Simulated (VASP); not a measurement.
Set up this calculation in VASP 6.6.1, as the native input.

| Property | Result |
| --- | --- |
| Task | single point |
| Functional | PBE |
| Dispersion | D3(BJ) |
| Potentials or basis | VASP PAW PBE potentials, release 64 (Cs_sv, Pb_d, Cl) |
| Cutoff | 500 eV |
| k mesh | 2 × 2 × 2 |
| Occupations | gaussian, width 0.1 eV |
| Spin | no spin polarisation |
| Dipole correction | no |
| Further INCAR settings | ALGO = Normal; EDIFF = 1e-06; NBANDS = 30 |

The structure of CsPbCl3 lies in POSCAR:

```
CsPbCl3
1.0
    5.6798447700      0.0000000000      0.0000000000
    0.0000000000      5.6798447700      0.0000000000
    0.0000000000      0.0000000000      5.6798447700
Cs Pb Cl
1 1 3
Direct
    0.0000000000      0.0000000000      0.0000000000
    0.5000000000      0.5000000000      0.5000000000
    0.0000000000      0.5000000000      0.5000000000
    0.5000000000      0.0000000000      0.5000000000
    0.5000000000      0.5000000000      0.0000000000
```

These files were run (other wordings do the same):

INCAR

```
SYSTEM = CsPbCl3
PREC = Accurate
ENCUT = 500
EDIFF = 1E-6
ISMEAR = 0
SIGMA = 0.1
LREAL = .FALSE.
LASPH = .TRUE.
NELM = 120
ALGO = Normal
ISIF = 2
LWAVE = .FALSE.
LCHARG = .TRUE.
GGA = PE
IVDW = 12
LELF = .TRUE.
LVHAR = .TRUE.
NBANDS = 30
GGA_COMPAT = .FALSE.
```

KPOINTS

```
Automatic mesh
0
G
  2 2 2
  0 0 0
```

Potentials or basis: VASP PAW PBE potentials, release 64 (Cs_sv, Pb_d, Cl).

Launch:

```console
$ cat potpaw_PBE.64/Cs_sv/POTCAR potpaw_PBE.64/Pb_d/POTCAR potpaw_PBE.64/Cl/POTCAR > POTCAR
$ mpirun -np 1 vasp_std > vasp.out
```

Results of the run:

```
Pressure                   : 0.9 GPa
Band gap on the k mesh     : 2.04 eV
Dispersion energy per atom : -0.193 eV
```

Caveat: the k points lie up to 0.55 Å⁻¹ apart; spin-orbit coupling is left out, which moves the levels of the heavy elements.

Wall time 35 s on 1 thread of Intel(R) Xeon(R) Platinum 8375C CPU @ 2.90GHz (Ice Lake), with other jobs on the host, peak memory 0.26 GiB.
